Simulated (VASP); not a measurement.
Input of a VASP 6.6.1 run:

Contents of INCAR:

```
SYSTEM = Fe3N
ALGO = Normal
EDIFF = 1E-6
ENCUT = 600
GGA_COMPAT = .FALSE.
ISIF = 2
ISMEAR = 0
LASPH = .TRUE.
LCHARG = .TRUE.
LELF = .TRUE.
LREAL = .FALSE.
LVHAR = .TRUE.
LWAVE = .FALSE.
NBANDS = 39
NELM = 120
PREC = Accurate
SIGMA = 0.05
```

KPOINTS

```
k-points
0
G
  5 5 5
  0 0 0
```

The input POSCAR:

```
Fe3N
1.0
    4.7160018200      0.0000000000      0.0000000000
   -2.3580009100      4.0841773800      0.0000000000
    0.0000000000      0.0000000000      4.3940000000
Fe N
6 2
Direct
    0.0000000000      0.6665500000      0.0000000000
    0.3334500000      0.3334500000      0.0000000000
    0.6665500000      0.0000000000      0.0000000000
    0.3334500000      0.0000000000      0.5000000000
    0.6665500000      0.6665500000      0.5000000000
    0.0000000000      0.3334500000      0.5000000000
    0.3333333300      0.6666666700      0.2500000000
    0.6666666700      0.3333333300      0.7500000000
```

Potentials or basis: VASP PAW LDA potentials, release 64 (Fe, N).

The run is started by

```sh
$ cat potpaw_LDA.64/Fe/POTCAR potpaw_LDA.64/N/POTCAR > POTCAR
$ mpirun -np 1 vasp_std > vasp.out
```

Q: What does it give for the pressure?

A: -38.2 GPa.

Q: What does it give for the band gap on the k mesh?

A: Zero (bands 29 and 30 overlap by 0.07 eV).

Forces on the atoms (eV/Å):
```
Fe   0.091 -0.157  0.000
Fe   0.091  0.157  0.000
Fe  -0.182  0.000  0.000
Fe   0.182  0.000  0.000
Fe  -0.091 -0.157  0.000
Fe  -0.091  0.157  0.000
N    0.000  0.000  0.000
N    0.000  0.000  0.000
```

Caveat: the stress differs along the axes, from -40 to -34 GPa; the run has no spin polarisation. With open d or f shells a metallic result of LDA can be an artefact of self-interaction; +U or a hybrid may open a gap.

The LDA single point behind this (8 atoms in its input) took 2 min (wall time) on one MPI rank of Intel Xeon 8259CL. The host was shared with other jobs, which can slow a run.
